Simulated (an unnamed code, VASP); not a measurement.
## NaI in VASP and in the unnamed code

```
Na I
1.0
     4.46142    0.00000    0.00000
    -2.23071    3.86370    0.00000
     0.00000    0.00000    7.60874
Na I
2 2
Cartesian
  0.0000 0.0000 3.8044
  0.0000 0.0000 0.0000
  0.0000 2.5758 1.9022
  2.2307 1.2879 5.7066
```

Alike in both runs: functional PBEsol; k mesh 6 × 6 × 4; occupations gaussian, width 0.02 eV; no spin polarisation.

The unnamed code relaxed the structure, and its values are those at the end. VASP's run is a single point on that final structure, the one shown.

|  | VASP | unnamed code |
| --- | --- | --- |
| version | VASP 6.6.1 | unnamed code |
| potentials or method | VASP PAW PBE potentials, release 64 (Na_pv, I), cutoff 520 eV | scalar-relativistic, plane waves, PAW |
| valence electrons in the cell | 28 | 52 |

|  | VASP | unnamed code | unnamed code less VASP |
| --- | --- | --- | --- |
| gap on the k mesh at the Fermi level (eV) | 3.50 | 3.51 | +0.004 |
| least direct gap on the mesh (eV) | 3.50 | 3.51 | +0.004 |
| pressure (GPa) | 0.1 | 0.0 | -0.05 |

VASP's potentials were made for PBE, not for PBEsol. VASP's potentials hold 28 valence electrons a cell and the unnamed code's 52, so a difference there can come from the potentials and not from the codes.

Neither program's run includes spin-orbit coupling.

Cost of the runs:

|  | VASP | unnamed code |
| --- | --- | --- |
| wall time | not given | 25 s |
| run on | 1 core | 1 thread |
| processor | Intel Xeon Platinum 8259CL (Skylake/Cascade Lake) | Arm Neoverse V1 |
| launch command | `mpirun -np 1 vasp_std > vasp.out` | `dft run input.yaml --threads 1 --pin off --max-ram 2560MiB --backend cpu --events-out ev --progress --plain --runs-dir out` |

Each run was timed once on a shared host, so it is rough. The unnamed code's time covers its whole relaxation, of 5 steps. The unnamed code was a development build.
